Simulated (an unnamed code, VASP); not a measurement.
**Two plane-wave programs on CaZrN**

```xyz
6
Lattice="4.6515 0.0000 0.0000 -2.3258 4.0283 0.0000 0.0000 0.0000 5.2302" Properties=species:S:1:pos:R:3 pbc="T T T"
Ca    2.3258    1.3428    3.9226
Ca    0.0000    2.6855    1.3075
Zr    0.0000    0.0000    2.6151
Zr    0.0000    0.0000    0.0000
N     2.3258    1.3428    1.3075
N     0.0000    2.6855    3.9226
```

Change from the starting cell: species swapped into the ErCuSn type (P6_3/mmc, No. 194).

Alike in both runs: functional PBE; k mesh 12 × 12 × 8; occupations gaussian, width 0.1 eV; no spin polarisation.

The unnamed code relaxed the structure, and its values are those at the end. VASP's run is a single point on that final structure, the one shown.

|  | VASP | unnamed code |
| --- | --- | --- |
| version | VASP 6.6.1 | unnamed code |
| potentials or method | VASP PAW PBE potentials, release 64 (Ca_sv, Zr_sv, N) | scalar-relativistic, plane waves, PAW |
| plane-wave cutoff (eV) | 600 | 420 |
| valence electrons in the cell | 54 | 54 |

```csv
,VASP,unnamed code,unnamed code less VASP
gap on the k mesh at the Fermi level (eV),none,none,-
pressure (GPa),0.2,0.0,-0.23
```

A gap of «none» marks a metal or a gap that the smearing closes. With one functional, cell and mesh, what is left measures potentials, basis and numerics.

Time and hardware:

|  | unnamed code | VASP |
| --- | --- | --- |
| wall time | 44 s | not given |
| run on | 1 thread | 1 core |
| processor | Intel Xeon 6975P-C (Granite Rapids) | Intel Xeon 8259CL |
| launch command | `dft run input.yaml --threads 1 --pin off --max-ram 2560MiB --backend cpu --events-out ev --progress --plain --runs-dir out` | `mpirun -np 1 vasp_std > vasp.out` |

Each time is that of a single run on a host shared with other jobs, which can slow it. The unnamed code's time covers its whole relaxation, of 5 steps. The unnamed code was a development build. These times show the scale of the cost.
